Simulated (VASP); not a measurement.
# PtS2 in VASP: notebook, part 2 of 2

VASP 6.6.1.

## 3. Single point, PBE

Input file INCAR:

```
SYSTEM = PtS2
ALGO = Normal
DIPOL = 0.5 0.5 0.303
EDIFF = 1E-7
ENCUT = 520
GGA = PE
IDIPOL = 3
ISIF = 2
ISMEAR = -1
LASPH = .True.
LCHARG = .False.
LDIPOL = .True.
LREAL = .False.
LWAVE = .False.
NBANDS = 18
NELM = 60
PREC = Accurate
SIGMA = 0.02
```

Input file KPOINTS:

```
k-points
0
Gamma
  12 12 1
  0 0 0
```

Input file POSCAR:

```
PtS2
1.0
    3.5380032266      0.0000000000      0.0000000000
   -1.7690016133      3.0640006729      0.0000000000
    0.0000000000      0.0000000000     29.6849614792
Pt S
1 2
Direct
    0.0000000000      0.0000000000      0.3031838194
    0.3333333333      0.6666666667      0.3449445073
    0.6666666667      0.3333333333      0.2614231315
```

Potentials or basis: VASP PAW PBE potentials, release 64 (Pt, S).

Launch:

```bash
$ cat potpaw_PBE.64/Pt/POTCAR potpaw_PBE.64/S/POTCAR > POTCAR
$ mpirun -np 1 vasp_std > vasp.out
```

OUTCAR:

```text
SYSTEM = PtS2
   EDIFF = 1E-7
   ENCUT = 520
   GGA = PE
   ISIF = 2
   ISMEAR = -1
   LASPH = .True.
   LREAL = .False.
   NELM = 60
   PREC = Accurate

 ion  position               nearest neighbor table
   1  0.000  0.000  0.303-   3 2.39   2 2.39   3 2.39   2 2.39   3 2.39   2 2.39
   2  0.333  0.667  0.345-   1 2.39   1 2.39   1 2.39
   3  0.667  0.333  0.261-   1 2.39   1 2.39   1 2.39

  LATTYP: Found a hexagonal cell.
 ALAT       =     3.5380032266
 C/A-ratio  =     8.3903149822

  Lattice vectors:

 A1 = (   3.5380032266,   0.0000000000,   0.0000000000)
 A2 = (  -1.7690016133,   3.0640006729,   0.0000000000)
 A3 = (   0.0000000000,   0.0000000000,  29.6849614792)

Analysis of symmetry for initial positions (statically):
=====================================================================
 Subroutine PRICEL returns:
 Original cell was already a primitive cell.

 Routine SETGRP: Setting up the symmetry group for a
 hexagonal supercell.

 Subroutine GETGRP returns: Found 12 space group operations
 (whereof  6 operations were pure point group operations)
 out of a pool of 24 trial point group operations.

The static configuration has the point symmetry C_3v.
 The point group associated with its full space group is D_3d.

Analysis of symmetry for dynamics (positions and initial velocities):
=====================================================================
 Subroutine PRICEL returns:
 Original cell was already a primitive cell.

 Routine SETGRP: Setting up the symmetry group for a
 hexagonal supercell.

 Subroutine GETGRP returns: Found 12 space group operations
 (whereof  6 operations were pure point group operations)
 out of a pool of 24 trial point group operations.

The dynamic configuration has the point symmetry C_3v.
 The point group associated with its full space group is D_3d.

[... 117 lines left out ...]
  Thomas-Fermi vector in A             =   1.744608
   LORBIT       =      0    0 simple, 1 ext, 2 COOP (PROOUT), +10 PAW based schemes
   GGA     = PE    functional components
   LHFCALC =     F    Hartree Fock is set to
   AEXX    =    0.0000 exact exchange contribution
   IVDW    =     0    specifies the selected vdW correction
   LEPSILON=     F    determine dielectric tensor
   LRPA    =     F    only Hartree local field effects (RPA)
 non-spin polarized calculation
  energy-cutoff  :      520.00
  volume of cell :      321.80
 maximum number of plane-waves:      8763
 NGX is ok and might be reduce to    28
   NGX = 13   NGY = 13   NGZ =111

 dipolmoment           0.000000      0.000000      0.000001 electrons x Angstroem

 number of electron      22.0000000 magnetization

 dipolmoment           0.000000      0.000000     -0.000000 electrons x Angstroem

 Free energy of the ion-electron system (eV)
  ---------------------------------------------------
  ext. energy  EPLUGINS =         0.00000000
  ---------------------------------------------------
  free energy    TOTEN  =       -15.45125549 eV

  energy without entropy =      -15.45125549  energy(sigma->0) =      -15.45125549

 E-fermi :  -3.8082     XC(G=0):  -2.2171

 val. band max:       -4.2614472322   @ k =   0.1667   0.1667   0.0000
 cond. band min:      -2.4296091624   @ k =   0.2500   0.0000   0.0000
 fundamental gap:      1.8318380698
 Fermi energy:        -3.8081505606

 k-point     1 :       0.0000    0.0000    0.0000
  band No.  band energies     occupation
      1     -18.3121      2.00000
      2     -16.0925      2.00000
      3      -9.8153      2.00000
      4      -9.8153      2.00000
      5      -9.5364      2.00000
      6      -7.1413      2.00000
[... 376 lines left out ...]
      5      -9.4407      2.00000
      6      -7.7221      2.00000
[... 10 lines left out ...]
     17       5.2112      0.00000
     18       5.3199      0.00000

------------------------ aborting loop because EDIFF is reached ----------------------------------------

 vacuum level on the upper side and lower side of the slab       (xc-potential included)        -0.047        -0.047

  FORCE on cell =-STRESS in cart. coord.  units (eV):
  Direction    XX          YY          ZZ          XY          YZ          ZX
  --------------------------------------------------------------------------------------
  -------------------------------------------------------------------------------------
  Total        0.8654967      0.8654967      0.1792290      0.0000000     -0.0000000      0.0000000
  in kB        4.3091579      4.3091579      0.8923500      0.0000000     -0.0000000      0.0000000
  external PRESSURE =       3.1702219 kB  Pullay stress =       0.0000000 kB

 VOLUME and BASIS-vectors are now :
 -----------------------------------------------------------------------------
  energy-cutoff  :      520.00
  volume of cell :      321.80
      direct lattice vectors                 reciprocal lattice vectors
     3.538003227  0.000000000  0.000000000     0.282645305  0.163185343  0.000000000
    -1.769001613  3.064000673  0.000000000     0.000000000  0.326370686  0.000000000
     0.000000000  0.000000000 29.684961479     0.000000000  0.000000000  0.033687091

 POSITION                                       TOTAL-FORCE (eV/Angst)
 -----------------------------------------------------------------------------------
      0.00000      0.00000      9.00000        -0.000000      0.000000      0.000000
     -0.00000      2.04267     10.23966         0.000000     -0.000000      0.083855
      1.76900      1.02133      7.76034        -0.000000      0.000000     -0.083855
 -----------------------------------------------------------------------------------
    total drift:                                0.000000      0.000000     -0.000014

  FREE ENERGIE OF THE ION-ELECTRON SYSTEM (eV)
  ---------------------------------------------------
  free  energy   TOTEN  =       -15.4512554866 eV

  energy  without entropy=      -15.4512554866  energy(sigma->0) =      -15.45125549

 vacuum level on the upper side and lower side of the slab         2.031         2.031
```

OSZICAR:

```text
N       E                     dE             d eps       ncg     rms          rms(c)
DAV:   1     0.175424206147E+03    0.17542E+03   -0.69475E+03   684   0.860E+02
DAV:   2     0.364027696574E+01   -0.17178E+03   -0.16145E+03  1088   0.159E+02
DAV:   3    -0.164414581161E+02   -0.20082E+02   -0.19822E+02   874   0.685E+01
[... 20 lines left out ...]
DAV:  24    -0.154512543763E+02   -0.24839E-06   -0.34057E-08   720   0.906E-04    0.472E-04
DAV:  25    -0.154512547826E+02   -0.40633E-06   -0.11271E-08   560   0.900E-04    0.650E-04
DAV:  26    -0.154512552855E+02   -0.50290E-06   -0.34401E-09   588   0.330E-04    0.640E-04
DAV:  27    -0.154512554180E+02   -0.13250E-06   -0.20247E-09   654   0.266E-04    0.271E-04
DAV:  28    -0.154512554866E+02   -0.68601E-07   -0.14026E-09   618   0.334E-04
   1 F= -.15451255E+02 E0= -.15451255E+02  d E =-.155837E-10
```

Run time: 2.2 min. Hardware: 1 thread of Intel Xeon 6975P-C (Granite Rapids), shared host; peak memory 0.47 GiB.

Results:

* Free energy: -15.4513 eV
* Largest force: 0.084 eV/Å
* Band gap on the k mesh: 1.83 eV, indirect (least direct gap 1.98 eV)

Forces on the atoms (eV/Å):
```
Pt   0.000  0.000  0.000
S    0.000  0.000  0.084
S    0.000  0.000 -0.084
```

Levels at points of the mesh, in eV from the valence-band top:
| k point | band 8 | band 9 | band 10 | band 11 | band 12 | band 13 | band 14 | band 15 |
| --- | --- | --- | --- | --- | --- | --- | --- | --- |
| (0.00, 0.00, 0.00) | -0.82 | -0.70 | -0.23 | -0.23 | 3.27 | 3.27 | 5.44 | 5.80 |
| (0.50, 0.00, 0.00) | -2.12 | -1.96 | -1.67 | -1.43 | 2.91 | 3.04 | 5.56 | 6.79 |

Caveat: spin-orbit coupling is left out, which moves the levels of the heavy elements.

## 4. Single point, PBE (strain +4.0%)

Input file INCAR:

```
SYSTEM = PtS2
PREC     = Accurate       ! precision mode
ENCUT    = 520            ! plane-wave cutoff, eV
EDIFF    = 1E-7           ! SCF threshold, eV
ISMEAR   = -1             ! smearing method
SIGMA    = 0.02           ! smearing width, eV
LREAL    = .False.        ! projectors in reciprocal space
LASPH    = .True.         ! aspherical terms in the spheres
NELM     = 60             ! most SCF steps
ALGO     = Normal         ! electronic algorithm
ISIF     = 2              ! what is computed and relaxed
LWAVE    = .False.        ! write WAVECAR
LCHARG   = .False.        ! write CHGCAR
LDIPOL   = .True.       
IDIPOL   = 3            
DIPOL    = 0.5 0.5 0.303
GGA      = PE             ! functional
NBANDS   = 18             ! bands
```

Input file KPOINTS:

```
regular mesh
0
Gamma
  12 12 1
  0 0 0
```

Input file POSCAR:

```
PtS2
1.0
    3.6795233557      0.0000000000      0.0000000000
   -1.8397616779      3.1865606999      0.0000000000
    0.0000000000      0.0000000000     29.6849614792
Pt S
1 2
Direct
    0.0000000000      0.0000000000      0.3031838194
    0.3333333333      0.6666666667      0.3424435109
    0.6666666667      0.3333333333      0.2639241279
```

Potentials or basis: VASP PAW PBE potentials, release 64 (Pt, S).

Launch:

```bash
$ cat potpaw_PBE.64/Pt/POTCAR potpaw_PBE.64/S/POTCAR > POTCAR
$ mpirun -np 1 vasp_std > vasp.out
```

OUTCAR:

```text
SYSTEM = PtS2
   PREC = Accurate
   ENCUT = 520
   EDIFF = 1E-7
   ISMEAR = -1
   LREAL = .False.
   LASPH = .True.
   NELM = 60
   ISIF = 2
   GGA = PE

 ion  position               nearest neighbor table
   1  0.000  0.000  0.303-   2 2.42   3 2.42   3 2.42   2 2.42   3 2.42   2 2.42
   2  0.333  0.667  0.342-   1 2.42   1 2.42   1 2.42
   3  0.667  0.333  0.264-   1 2.42   1 2.42   1 2.42

  LATTYP: Found a hexagonal cell.
 ALAT       =     3.6795233557
 C/A-ratio  =     8.0676105597

  Lattice vectors:

 A1 = (   3.6795233557,   0.0000000000,   0.0000000000)
 A2 = (  -1.8397616779,   3.1865606999,   0.0000000000)
 A3 = (   0.0000000000,   0.0000000000,  29.6849614792)

Analysis of symmetry for initial positions (statically):
=====================================================================
 Subroutine PRICEL returns:
 Original cell was already a primitive cell.

 Routine SETGRP: Setting up the symmetry group for a
 hexagonal supercell.

 Subroutine GETGRP returns: Found 12 space group operations
 (whereof  6 operations were pure point group operations)
 out of a pool of 24 trial point group operations.
[... 169 lines left out ...]
 fundamental gap:      1.5566260958
 Fermi energy:        -3.9164990974

 k-point     1 :       0.0000    0.0000    0.0000
  band No.  band energies     occupation
      1     -18.2784      2.00000
      2     -15.9635      2.00000
      3      -9.9682      2.00000
      4      -9.9682      2.00000
      5      -9.2432      2.00000
      6      -7.1889      2.00000
[... 376 lines left out ...]
      5      -9.3512      2.00000
      6      -7.7483      2.00000
[... 10 lines left out ...]
     17       4.6289      0.00000
     18       4.7267      0.00000

------------------------ aborting loop because EDIFF is reached ----------------------------------------

 vacuum level on the upper side and lower side of the slab       (xc-potential included)        -0.060        -0.060

  FORCE on cell =-STRESS in cart. coord.  units (eV):
  Direction    XX          YY          ZZ          XY          YZ          ZX
  --------------------------------------------------------------------------------------
  -------------------------------------------------------------------------------------
  Total       -2.1886365     -2.1886365      0.0568749      0.0000000     -0.0000000     -0.0000000
  in kB      -10.0747430    -10.0747430      0.2618070      0.0000000     -0.0000000     -0.0000000
  external PRESSURE =      -6.6292263 kB  Pullay stress =       0.0000000 kB

 VOLUME and BASIS-vectors are now :
 -----------------------------------------------------------------------------
  energy-cutoff  :      520.00
  volume of cell :      348.06
      direct lattice vectors                 reciprocal lattice vectors
     3.679523356  0.000000000  0.000000000     0.271774331  0.156908983  0.000000000
    -1.839761678  3.186560700  0.000000000     0.000000000  0.313817967  0.000000000
     0.000000000  0.000000000 29.684961479     0.000000000  0.000000000  0.033687091

 POSITION                                       TOTAL-FORCE (eV/Angst)
 -----------------------------------------------------------------------------------
      0.00000      0.00000      9.00000        -0.000000      0.000000     -0.000000
     -0.00000      2.12437     10.16542        -0.000000     -0.000000      0.036450
      1.83976      1.06219      7.83458         0.000000      0.000000     -0.036450
 -----------------------------------------------------------------------------------
    total drift:                               -0.000000     -0.000000     -0.000024

  FREE ENERGIE OF THE ION-ELECTRON SYSTEM (eV)
  ---------------------------------------------------
  free  energy   TOTEN  =       -15.3914979534 eV

  energy  without entropy=      -15.3914979533  energy(sigma->0) =      -15.39149795

 vacuum level on the upper side and lower side of the slab         1.867         1.867
```

OSZICAR:

```text
N       E                     dE             d eps       ncg     rms          rms(c)
DAV:   1     0.173729026740E+03    0.17373E+03   -0.68282E+03   684   0.852E+02
DAV:   2     0.629107145255E+01   -0.16744E+03   -0.15531E+03  1078   0.155E+02
DAV:   3    -0.163154528516E+02   -0.22607E+02   -0.22297E+02   884   0.701E+01
[... 15 lines left out ...]
DAV:  19    -0.153914937668E+02   -0.14299E-05   -0.88848E-08   748   0.147E-03    0.145E-03
DAV:  20    -0.153914960166E+02   -0.22498E-05   -0.70617E-08   646   0.770E-04    0.762E-04
DAV:  21    -0.153914971253E+02   -0.11087E-05   -0.34166E-08   724   0.547E-04    0.323E-04
DAV:  22    -0.153914978823E+02   -0.75700E-06   -0.34466E-08   646   0.393E-04    0.254E-04
DAV:  23    -0.153914979534E+02   -0.71100E-07   -0.17251E-09   752   0.155E-04
   1 F= -.15391498E+02 E0= -.15391498E+02  d E =-.150586E-10
```

stdout:

```text
POSCAR found type information on POSCAR PtS
 POSCAR found :  2 types and       3 ions
 scaLAPACK will be used
 LDA part: xc-table for (Slater+PW92), standard interpolation
 POSCAR, INCAR and KPOINTS ok, starting setup
 FFT: planning ... GRIDC
 FFT: planning ... GRID_SOFT
 FFT: planning ... GRID
 WAVECAR not read
 entering main loop
```

Run time: 100 s. Hardware: 1 thread of Intel Xeon 6975P-C (Granite Rapids), shared host; peak memory 0.46 GiB.

What came out:

| Item | Value |
| --- | --- |
| Free energy | -15.3915 eV |
| Largest force | 0.036 eV/Å |
| Band gap on the k mesh | 1.56 eV, indirect (least direct gap 1.64 eV) |

Forces in eV/Å, atoms in the order of the input:
```
Pt   0.000  0.000  0.000
S    0.000  0.000  0.036
S    0.000  0.000 -0.036
```

Levels at points of the mesh, in eV from the valence-band top:
```
           k point  band 7  band 8  band 9  band 10  band 11  band 12  band 13  band 14  band 15  band 16
(0.00, 0.00, 0.00)   -2.83   -0.71   -0.61    -0.51    -0.51     2.99     2.99     5.21     5.71     6.09
(0.50, 0.00, 0.00)   -2.33   -2.32   -2.26    -1.69    -1.23     2.42     2.81     5.46     6.78     8.42
```

Caveat: the cell differs from its parent crystal (strain +4.0%); spin-orbit coupling is left out, which moves the levels of the heavy elements.

## 5. Single point, r2SCAN

Input file POSCAR:

```
PtS2
1.0
    3.5380032266      0.0000000000      0.0000000000
   -1.7690016133      3.0640006729      0.0000000000
    0.0000000000      0.0000000000     29.6849614792
Pt S
1 2
Direct
    0.0000000000      0.0000000000      0.3031838194
    0.3333333333      0.6666666667      0.3449445073
    0.6666666667      0.3333333333      0.2614231315
```

Input file INCAR.step1:

```
ALGO = Normal ; DIPOL = 0.5 0.5 0.303
EDIFF = 1E-4 ; ENCUT = 520
GGA = PE ; IDIPOL = 3
ISMEAR = 0 ; LASPH = True
LCHARG = False ; LDIPOL = True
LREAL = False ; LWAVE = True
NBANDS = 18 ; NELM = 60
PREC = Accurate ; SIGMA = 0.01
```

Input file INCAR.step2:

```
ALGO = Normal ; DIPOL = 0.5 0.5 0.303
EDIFF = 1E-7 ; ENCUT = 520
IDIPOL = 3 ; ISIF = 2
ISMEAR = 0 ; ISTART = 1
LASPH = True ; LCHARG = False
LDIPOL = True ; LMIXTAU = True
LREAL = False ; LWAVE = False
METAGGA = R2SCAN ; NBANDS = 18
NELM = 60 ; PREC = Accurate
SIGMA = 0.01
```

Input file KPOINTS:

```
k-points
0
Gamma
  12 12 1
```

Launch:

```bash
$ cat potpaw_PBE.64/Pt/POTCAR potpaw_PBE.64/S/POTCAR > POTCAR
$ cp INCAR.step1 INCAR
$ mpirun -np 1 vasp_std > vasp.out
$ cp INCAR.step2 INCAR
$ mpirun -np 1 vasp_std > vasp.out
```

Run time: 7.4 min. Hardware: 1 thread of Intel Xeon 6975P-C (Granite Rapids), shared host; peak memory 0.5 GiB.

It converged, with:

```
Free energy            : -68.8254 eV
Largest force          : 0.006 eV/Å
Band gap on the k mesh : 2.05 eV, indirect (least direct gap 2.21 eV)
```

Forces in eV/Å, atoms in the order of the input:
```
Pt   0.000  0.000  0.000
S    0.000  0.000 -0.006
S    0.000  0.000  0.006
```

Levels at points of the mesh, in eV from the valence-band top:
```
           k point  band 9  band 10  band 11  band 12  band 13  band 14
(0.00, 0.00, 0.00)   -0.68    -0.22    -0.22     3.49     3.49     6.22
(0.50, 0.00, 0.00)   -2.01    -1.75    -1.45     3.14     3.26     6.00
```

Caveat: the PAW data sets were made with another functional, which shifts forces and pressure a little; spin-orbit coupling is left out, which moves the levels of the heavy elements.

## 6. Overview

| level | cell | k mesh | smearing | grid for exact exchange (PRECFOCK) | screening parameter | gap on the mesh (eV) | largest force (eV/Å) |
| --- | --- | --- | --- | --- | --- | --- | --- |
| HSE06 | a = 3.538, b = 3.538, c = 29.685 Å, angles 90.0, 90.0, 120.0°, 3 atoms | 6 × 6 × 1 | gaussian 0.01 eV | Normal | 0.2079 1/Å | 2.93 | 0.33 |
| PBE | a = 3.538, b = 3.538, c = 29.685 Å, angles 90.0, 90.0, 120.0°, 3 atoms | 12 × 12 × 1 | fermi-dirac 0.02 eV | - | - | 1.83 | 0.08 |
| PBE | a = 3.680, b = 3.680, c = 29.685 Å, angles 90.0, 90.0, 120.0°, 3 atoms | 12 × 12 × 1 | fermi-dirac 0.02 eV | - | - | 1.56 | 0.04 |
| r2SCAN | a = 3.538, b = 3.538, c = 29.685 Å, angles 90.0, 90.0, 120.0°, 3 atoms | 12 × 12 × 1 | gaussian 0.01 eV | - | - | 2.05 | 0.01 |

Alike in all rows: task single point; potentials or basis VASP PAW PBE potentials, release 64 (Pt, S); no spin polarisation; cutoff (eV) 520.

On the cell as given the gap runs from 1.83 eV (PBE) to 2.93 eV (HSE06); the meshes differ, which moves gaps too.

Caveats: spin-orbit coupling is left out, which moves the levels of the heavy elements; the PAW data sets were made with another functional, which shifts forces and pressure a little (some runs).

Absolute energies hang on the potentials; compare differences alone.
